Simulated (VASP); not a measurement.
Input of a VASP 6.6.1 run:

Contents of POSCAR:

```
Ag
1.0
    4.5711295683      0.0000000000      0.0000000000
   -2.2855647842      3.9587143301      0.0000000000
    0.0000000000      0.0000000000      2.9046960062
Ag
3
Direct
    0.3333333273      0.0000000000      0.3333333333
    0.0000000000      0.3333333273      0.6666666667
    0.6666666727      0.6666666727      0.0000000000
```

INCAR.step1

```
  PREC = Accurate
  ENCUT = 520
  ISMEAR = 0
  SIGMA = 0.1
  LREAL = F
  LASPH = T
  NELM = 100
  NBANDS = 24
  GGA = PE
  ALGO = Normal
  EDIFF = 1E-4
  LWAVE = T
  LCHARG = F
```

INCAR.step2

```
  PREC = Accurate
  ENCUT = 520
  EDIFF = 1E-6
  ISMEAR = 0
  SIGMA = 0.1
  LREAL = F
  LASPH = T
  NELM = 100
  ALGO = Normal
  ISIF = 2
  LWAVE = F
  LCHARG = T
  METAGGA = R2SCAN
  LMIXTAU = T
  LELF = T
  LVHAR = T
  NBANDS = 24
  ISTART = 1
```

The input KPOINTS:

```
Automatic mesh
0
Gamma
  6 6 4
```

Potentials or basis: VASP PAW PBE potentials, release 64 (Ag).

Launch:

```sh
$ cat potpaw_PBE.64/Ag/POTCAR > POTCAR
$ cp INCAR.step1 INCAR
$ mpirun -np 1 vasp_std > vasp.out
$ cp INCAR.step2 INCAR
$ mpirun -np 1 vasp_std > vasp.out
```

(1) Estimate the pressure.

(2) Predict the band gap on the k mesh.

Results:

(1) 0.1 GPa.

(2) zero (an odd number of electrons rules out a gap without spin polarisation).

Caveat: the k points lie up to 0.54 Å⁻¹ apart, too coarse for converged energies and pressures of a metal; the PAW data sets were made with another functional, which shifts forces and pressure a little.

Time and hardware: the r2SCAN single point behind this (3 atoms in its input) took 70 s of wall time on one MPI rank of Intel Xeon Platinum 8375C (Ice Lake). The host was shared with other jobs, which can slow a run.
